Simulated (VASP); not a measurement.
# CsI (Pm-3m) in VASP: further runs, part 2 of 2

VASP 6.6.1. The steps go on from the part before.

## Step 4: Single point, PBEsol

This run uses another cell than the first one, of 24.41 Å³/atom, 0.548 times its volume.

Input file INCAR:

```
  PREC = Accurate
  ENCUT = 500
  EDIFF = 1E-6
  ISMEAR = 0
  SIGMA = 0.01
  LREAL = False
  LASPH = True
  NELM = 120
  ALGO = Normal
  ISIF = 2
  LWAVE = False
  LCHARG = False
  GGA = PS
  NBANDS = 15
  GGA_COMPAT = False
```

Input file KPOINTS:

```
regular mesh
0
Gamma
  6 6 6
```

Input file POSCAR:

```
CsI
1.0
    3.6546499319      0.0000000000      0.0000000000
    0.0000000000      3.6546499319      0.0000000000
    0.0000000000      0.0000000000      3.6546499319
Cs I
1 1
Direct
    0.0000000000      0.0000000000      0.0000000000
    0.5000000000      0.5000000000      0.5000000000
```

Potentials or basis: VASP PAW PBE potentials, release 64 (Cs_sv, I).

Launch:

```console
$ cat potpaw_PBE.64/Cs_sv/POTCAR potpaw_PBE.64/I/POTCAR > POTCAR
$ mpirun -np 1 vasp_std > vasp.out
```

OUTCAR:

```text
PREC = Accurate
   ENCUT = 500
   EDIFF = 1E-6
   ISMEAR = 0
   LREAL = False
   LASPH = True
   NELM = 120
   ISIF = 2
   GGA = PS

 ion  position               nearest neighbor table
   1  0.000  0.000  0.000-   2 3.17   2 3.17   2 3.17   2 3.17   2 3.17   2 3.17   2 3.17   2 3.17

   2  0.500  0.500  0.500-   1 3.17   1 3.17   1 3.17   1 3.17   1 3.17   1 3.17   1 3.17   1 3.17

  LATTYP: Found a simple cubic cell.
 ALAT       =     3.6546499319

  Lattice vectors:

 A1 = (   3.6546499319,   0.0000000000,   0.0000000000)
 A2 = (   0.0000000000,   3.6546499319,   0.0000000000)
 A3 = (   0.0000000000,   0.0000000000,   3.6546499319)

Analysis of symmetry for initial positions (statically):
=====================================================================
 Subroutine PRICEL returns:
 Original cell was already a primitive cell.

 Routine SETGRP: Setting up the symmetry group for a
 simple cubic supercell.

 Subroutine GETGRP returns: Found 48 space group operations
[... 9 lines left out ...]

 Routine SETGRP: Setting up the symmetry group for a
 simple cubic supercell.

 Subroutine GETGRP returns: Found 48 space group operations
[... 11 lines left out ...]
                                     Primitive cell

  volume of cell :      48.8132

  direct lattice vectors                    reciprocal lattice vectors
     3.654649932  0.000000000  0.000000000     0.273624018  0.000000000  0.000000000
     0.000000000  3.654649932  0.000000000     0.000000000  0.273624018  0.000000000
     0.000000000  0.000000000  3.654649932     0.000000000  0.000000000  0.273624018

  length of vectors
     3.654649932  3.654649932  3.654649932     0.273624018  0.273624018  0.273624018

  position of ions in fractional coordinates (direct lattice)
     0.000000000  0.000000000  0.000000000
     0.500000000  0.500000000  0.500000000

  ion indices of the primitive-cell ions
   primitive index   ion index
                 1           1
                 2           2

----------------------------------------------------------------------------------------

[... 93 lines left out ...]
   LEPSILON=     F    determine dielectric tensor
   LRPA    =     F    only Hartree local field effects (RPA)
 non-spin polarized calculation
 Gauss-broadening in eV      SIGMA  =   0.01
  energy-cutoff  :      500.00
  volume of cell :       48.81
 maximum number of plane-waves:      1261
 NGX is ok and might be reduce to    28
   NGX = 13   NGY = 13   NGZ = 13

 number of electron      15.9999996 magnetization

 Free energy of the ion-electron system (eV)
  ---------------------------------------------------
  ext. energy  EPLUGINS =         0.00000000
  ---------------------------------------------------
  free energy    TOTEN  =        -2.81673178 eV

  energy without entropy =       -2.81673178  energy(sigma->0) =       -2.81673178

 E-fermi :   7.5316     XC(G=0): -11.1331

 val. band max:        7.4884498977   @ k =   0.0000   0.0000   0.0000
 cond. band min:       8.6027129446   @ k =   0.0000   0.0000   0.0000
 fundamental gap:      1.1142630469
 Fermi energy:         7.5316385956

 k-point     1 :       0.0000    0.0000    0.0000
  band No.  band energies     occupation
      1     -14.2572      2.00000
      2      -5.3325      2.00000
      3      -0.5108      2.00000
      4      -0.5108      2.00000
      5      -0.5108      2.00000
      6       7.4884      2.00000
      7       7.4884      2.00000
      8       7.4884      2.00000
      9       8.6027      0.00000
     10       8.6027      0.00000
     11      14.8598      0.00000
     12      15.6565      0.00000
     13      15.6565      0.00000
     14      15.6565      0.00000
[... 329 lines left out ...]
      2      -4.4212      2.00000
      3      -1.6084      2.00000
      4      -1.6084      2.00000
      5      -1.6084      2.00000
      6       2.5671      2.00000
      7       2.5671      2.00000
      8       2.5671      2.00000
      9      17.3292      0.00000
     10      17.3292      0.00000
     11      17.3292      0.00000
     12      19.1043      0.00000
     13      19.1043      0.00000
     14      19.1043      0.00000
     15      20.5725      0.00000

------------------------ aborting loop because EDIFF is reached ----------------------------------------

  FORCE on cell =-STRESS in cart. coord.  units (eV):
  Direction    XX          YY          ZZ          XY          YZ          ZX
  --------------------------------------------------------------------------------------
  -------------------------------------------------------------------------------------
  Total       12.5353099     12.5353099     12.5353099      0.0000000      0.0000000     -0.0000000
  in kB      411.4417004    411.4417004    411.4417004      0.0000000      0.0000000     -0.0000000
  external PRESSURE =     411.4417004 kB  Pullay stress =       0.0000000 kB

 VOLUME and BASIS-vectors are now :
 -----------------------------------------------------------------------------
  energy-cutoff  :      500.00
  volume of cell :       48.81
      direct lattice vectors                 reciprocal lattice vectors
     3.654649932  0.000000000  0.000000000     0.273624018  0.000000000  0.000000000
     0.000000000  3.654649932  0.000000000     0.000000000  0.273624018  0.000000000
     0.000000000  0.000000000  3.654649932     0.000000000  0.000000000  0.273624018

 POSITION                                       TOTAL-FORCE (eV/Angst)
 -----------------------------------------------------------------------------------
      0.00000      0.00000      0.00000         0.000000      0.000000      0.000000
      1.82732      1.82732      1.82732         0.000000      0.000000      0.000000
 -----------------------------------------------------------------------------------
    total drift:                               -0.000000      0.000000      0.000000

  FREE ENERGIE OF THE ION-ELECTRON SYSTEM (eV)
  ---------------------------------------------------
  free  energy   TOTEN  =        -2.8167317849 eV

  energy  without entropy=       -2.8167317849  energy(sigma->0) =       -2.81673178
```

OSZICAR:

```text
N       E                     dE             d eps       ncg     rms          rms(c)
DAV:   1     0.786827041360E+02    0.78683E+02   -0.69472E+03   600   0.927E+02
DAV:   2     0.121940622646E+01   -0.77463E+02   -0.68539E+02   792   0.157E+02
DAV:   3    -0.295072035445E+01   -0.41701E+01   -0.41538E+01   803   0.385E+01
DAV:   4    -0.298127312578E+01   -0.30553E-01   -0.30550E-01   726   0.408E+00
DAV:   5    -0.298162551676E+01   -0.35239E-03   -0.35239E-03   824   0.434E-01    0.531E+00
DAV:   6    -0.284642941786E+01    0.13520E+00   -0.11593E-01   726   0.227E+00    0.325E+00
DAV:   7    -0.281748749859E+01    0.28942E-01   -0.12405E-01   740   0.216E+00    0.790E-01
DAV:   8    -0.281683130057E+01    0.65620E-03   -0.17761E-02   677   0.903E-01    0.299E-01
DAV:   9    -0.281687401347E+01   -0.42713E-04   -0.11047E-03   796   0.207E-01    0.226E-01
DAV:  10    -0.281674844587E+01    0.12557E-03   -0.51411E-04   726   0.147E-01    0.187E-01
DAV:  11    -0.281674336010E+01    0.50858E-05   -0.77200E-05   712   0.557E-02    0.673E-02
DAV:  12    -0.281673699583E+01    0.63643E-05   -0.35578E-06   740   0.137E-02    0.592E-02
DAV:  13    -0.281673187104E+01    0.51248E-05   -0.91136E-06   705   0.172E-02    0.282E-02
DAV:  14    -0.281673178490E+01    0.86142E-07   -0.10437E-06   525   0.602E-03
   1 F= -.28167318E+01 E0= -.28167318E+01  d E =-.621378E-12
```

It used 11 s of CPU time on 1 thread of Intel Xeon 6975P-C, on a shared host.

Results:

* Free energy: -2.8167 eV
* Pressure: 41.1 GPa
* Band gap on the k mesh: 1.11 eV, direct

Levels at points of the mesh, in eV from the valence-band top:
| k point | band 5 | band 6 | band 7 | band 8 | band 9 | band 10 | band 11 | band 12 |
| --- | --- | --- | --- | --- | --- | --- | --- | --- |
| (0.00, 0.00, 0.00) | -8.00 | 0.00 | 0.00 | 0.00 | 1.11 | 1.11 | 7.37 | 8.17 |
| (0.50, 0.00, 0.00) | -7.19 | -4.38 | -1.79 | -1.79 | 2.95 | 4.79 | 9.23 | 9.40 |
| (0.50, 0.50, 0.00) | -7.00 | -1.37 | -1.37 | -0.73 | 2.80 | 4.34 | 4.76 | 4.76 |
| (0.50, 0.50, 0.50) | -9.10 | -4.92 | -4.92 | -4.92 | 9.84 | 9.84 | 9.84 | 11.62 |

Caveat: the PAW data sets were made with another functional, which shifts forces and pressure a little; spin-orbit coupling is left out, which moves the levels of the heavy elements. A k mesh can miss the band edges.

## Step 5: Single point, PBEsol

This run uses another cell than the first one, of 28.69 Å³/atom, 0.644 times its volume.

Input file INCAR:

```
PREC = Accurate
ENCUT = 500
EDIFF = 1E-6
ISMEAR = 0
SIGMA = 0.01
LREAL = False
LASPH = True
NELM = 120
ALGO = Normal
ISIF = 2
LWAVE = False
LCHARG = True
GGA = PS
LELF = True
LVHAR = True
NBANDS = 15
GGA_COMPAT = False
```

KPOINTS is that of step 4.

Input file POSCAR:

```
CsI
1.0
    3.8569936489      0.0000000000      0.0000000000
    0.0000000000      3.8569936489      0.0000000000
    0.0000000000      0.0000000000      3.8569936489
Cs I
1 1
Direct
    0.0000000000      0.0000000000      0.0000000000
    0.5000000000      0.5000000000      0.5000000000
```

Launch:

```console
$ cat potpaw_PBE.64/Cs_sv/POTCAR potpaw_PBE.64/I/POTCAR > POTCAR
$ mpirun -np 1 vasp_std > vasp.out
```

It took 19 s on 1 thread of Intel Xeon 6975P-C, shared host; peak memory 0.16 GiB.

It converged, with:

| Property | Result |
| --- | --- |
| Free energy | -4.3992 eV |
| Pressure | 20.5 GPa |
| Band gap on the k mesh | 2.27 eV, direct |

Levels at points of the mesh, in eV from the valence-band top:
| k point | band 4 | band 5 | band 6 | band 7 | band 8 | band 9 | band 10 | band 11 | band 12 | band 13 |
| --- | --- | --- | --- | --- | --- | --- | --- | --- | --- | --- |
| (0.00, 0.00, 0.00) | -7.30 | -7.30 | 0.00 | 0.00 | 0.00 | 2.27 | 2.27 | 6.16 | 8.31 | 8.31 |
| (0.50, 0.00, 0.00) | -6.87 | -6.87 | -3.46 | -1.10 | -1.10 | 3.91 | 5.62 | 8.74 | 8.78 | 9.34 |
| (0.50, 0.50, 0.00) | -8.87 | -6.67 | -1.19 | -1.19 | -0.33 | 3.39 | 4.63 | 5.41 | 5.41 | 11.93 |
| (0.50, 0.50, 0.50) | -8.13 | -8.13 | -3.59 | -3.59 | -3.59 | 9.05 | 9.05 | 9.05 | 10.59 | 10.59 |

Caveat: the PAW data sets were made with another functional, which shifts forces and pressure a little; spin-orbit coupling is left out, which moves the levels of the heavy elements.

## Step 6: The runs side by side

```tsv
level	cell	cutoff (eV)	smearing	gap on the mesh (eV)	pressure (GPa)
PBEsol	a = 4.466 Å, 2 atoms	500	gaussian 0.02 eV	3.93	0.4
r2SCAN	a = 4.435 Å, 2 atoms	550	gaussian 0.02 eV	4.46	2.0
PBEsol	a = 3.655 Å, 2 atoms	500	gaussian 0.01 eV	1.11	41.1
PBEsol	a = 3.857 Å, 2 atoms	500	gaussian 0.01 eV	2.27	20.5
```

Alike in all rows: task single point; potentials or basis VASP PAW PBE potentials, release 64 (Cs_sv, I); no spin polarisation; k mesh 6 × 6 × 6.

Caveats: the PAW data sets were made with another functional, which shifts forces and pressure a little; spin-orbit coupling is left out, which moves the levels of the heavy elements.

Absolute energies hang on the potentials; compare differences alone.
